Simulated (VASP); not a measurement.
Crystal: PbO2.

```
CELL_PARAMETERS angstrom
-2.14999 2.14999 5.45277
2.14999 -2.14999 5.45277
2.14999 2.14999 -5.45277
ATOMIC_POSITIONS crystal
Pb 0.75000 0.25000 0.50000
Pb 0.00000 0.00000 0.00000
O 0.54894 0.04894 0.50000
O 0.79894 0.79894 0.00000
O 0.20106 0.20106 0.00000
O 0.95106 0.45106 0.50000
```

| Item | Value |
| --- | --- |
| Program | VASP 6.6.1 |
| Task | relaxation of cell and atoms |
| Functional | LDA |
| Potentials or basis | VASP PAW LDA potentials, release 64 (Pb_d, O) |
| Cutoff | 600 eV |
| k mesh | 8 × 8 × 8 |
| Occupations | fermi-dirac, width 0.02 eV |
| Spin | no spin polarisation |

At the start: pressure -7.4 GPa; volume 16.80 Å³/atom.

Task: How do energy, volume and symmetry change on relaxing?

Result: Over 12 steps the energy falls by 27.4 meV/atom and the volume is 15.68 Å³/atom (-6.7 %); space group I4_1/amd (No. 141, to 0.1 Å) before and after.

Step by step:
| step | energy change (eV) | largest force (eV/Å) | pressure (GPa) | volume (Å³) |
| --- | --- | --- | --- | --- |
| 1 | 0.0000 | 0.2067 | -7.42 | 100.82 |
| 2 | -0.0294 | 0.6387 | 8.10 | 89.88 |
| 3 | -0.1531 | 0.1960 | -0.24 | 94.78 |
| 4 | -0.1531 | 0.2052 | -0.08 | 94.66 |
| 5 | -0.1636 | 0.0430 | 0.11 | 94.09 |
| 6 | -0.1641 | 0.0008 | 0.18 | 93.93 |
| 7 | -0.1642 | 0.0172 | -0.16 | 94.17 |
| 8 | -0.1642 | 0.0104 | -0.03 | 94.07 |
| 9 | -0.1642 | 0.0100 | -0.01 | 94.06 |
| 10 | -0.1642 | 0.0100 | -0.01 | 94.06 |
| 11 | -0.1642 | 0.0084 | -0.01 | 94.07 |
| 12 | -0.1643 | 0.0033 | 0.00 | 94.08 |

Final structure:
```
Pb O
1.0
    -2.09207    2.09207    5.37383
     2.09207   -2.09207    5.37383
     2.09207    2.09207   -5.37383
Pb O
2 4
Direct
  0.75000 0.25000 0.50000
  0.00000 0.00000 0.00000
  0.54858 0.04858 0.50000
  0.79858 0.79858 0.00000
  0.20142 0.20142 0.00000
  0.95142 0.45142 0.50000
```

The LDA cell relaxation behind this (6 atoms in its input) took 79 min on one MPI rank of Intel Xeon 8259CL. The command was `mpirun -np 1 vasp_std > vasp.out`. The host was shared with other jobs.
